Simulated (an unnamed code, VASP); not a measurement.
# Two plane-wave programs on Ni

```
Ni
1.0
     0.00000    1.71044    1.71044
     1.71044    0.00000    1.71044
     1.71044    1.71044    0.00000
Ni
1
Direct
  0.00000 0.00000 0.00000
```

Alike in both runs: task single point; functional LDA; k mesh 16 × 16 × 16; occupations methfessel-paxton of order 1, width 1 eV; no spin polarisation.

|  | VASP | unnamed code |
| --- | --- | --- |
| version | VASP 6.6.1 | unnamed code |
| potentials or method | VASP PAW LDA potentials, release 64 (Ni), cutoff 600 eV | plane waves (420 eV) with PAW, scalar-relativistic |
| valence electrons in the cell | 10 | 18 |

```tsv
	VASP	unnamed code	unnamed code less VASP
pressure (GPa)	-0.8	-0.6	+0.21
```

LDA's correlation is that of Perdew and Zunger in VASP and of Perdew and Wang (1992) in the unnamed code. VASP's potentials hold 10 valence electrons a cell and the unnamed code's 18, so a difference there can come from the potentials and not from the codes.

Time and hardware:

|  | VASP | unnamed code |
| --- | --- | --- |
| wall time | not given | 1.4 s |
| run on | 1 core | 2 threads |
| processor | Intel Xeon 6975P-C | Arm Neoverse V1 |
| launch command | `mpirun -np 1 vasp_std > vasp.out` | `dft run input.yaml --threads 2 --pin off --max-ram 5120MiB --backend cpu --events-out ev --progress --plain --runs-dir out` |

Each run was timed once on a host shared with other jobs, which can slow it. A time includes anything else that the run computed. The unnamed code was a development build. These times show the scale of the cost.
